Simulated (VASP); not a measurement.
Set up this calculation in VASP 6.6.1, as the native input.

- Task: single point
- Functional: PBE
- Dispersion: D3(BJ)
- Potentials or basis: VASP PAW PBE potentials, release 64 (C)
- Cutoff: 520 eV
- k mesh: 18 × 18 × 18
- Occupations: gaussian, width 0.03 eV
- Spin: no spin polarisation
- Dipole correction: no
- Further INCAR settings: ALGO = Normal; EDIFF = 1e-06; NBANDS = 11

The structure of C lies in POSCAR:

```
C
1.0
    0.0000000000      2.2844325084      3.4756203136
    1.2609857604      0.0000000000      3.4756203136
    1.2609857604      2.2844325084      0.0000000000
C
2
Direct
    0.1666966007      0.8333033993      0.1666966007
    0.8333033993      0.1666966007      0.8333033993
```

The input as run:

INCAR

```
SYSTEM = C
  PREC = Accurate
  ENCUT = 520
  EDIFF = 1E-6
  ISMEAR = 0
  SIGMA = 0.03
  LREAL = .FALSE.
  LASPH = .TRUE.
  NELM = 100
  ALGO = Normal
  ISIF = 2
  LWAVE = .FALSE.
  LCHARG = .TRUE.
  GGA = PE
  IVDW = 12
  LELF = .TRUE.
  LVHAR = .TRUE.
  NBANDS = 11
```

KPOINTS

```
regular mesh
0
G
  18 18 18
  0 0 0
```

Potentials or basis: VASP PAW PBE potentials, release 64 (C).

Run with:

```bash
$ cat potpaw_PBE.64/C/POTCAR > POTCAR
$ mpirun -np 1 vasp_std > vasp.out
```

Results of the run:

* Pressure: -29.9 GPa
* Largest force: 0.009 eV/Å
* Dispersion energy per atom: -0.143 eV

Caveat: the stress differs along the axes, from -61 to -0 GPa.

It took 100 s on 1 thread of Oxide Virtual Turin-like Processor, on a shared host, peak memory 0.24 GiB.
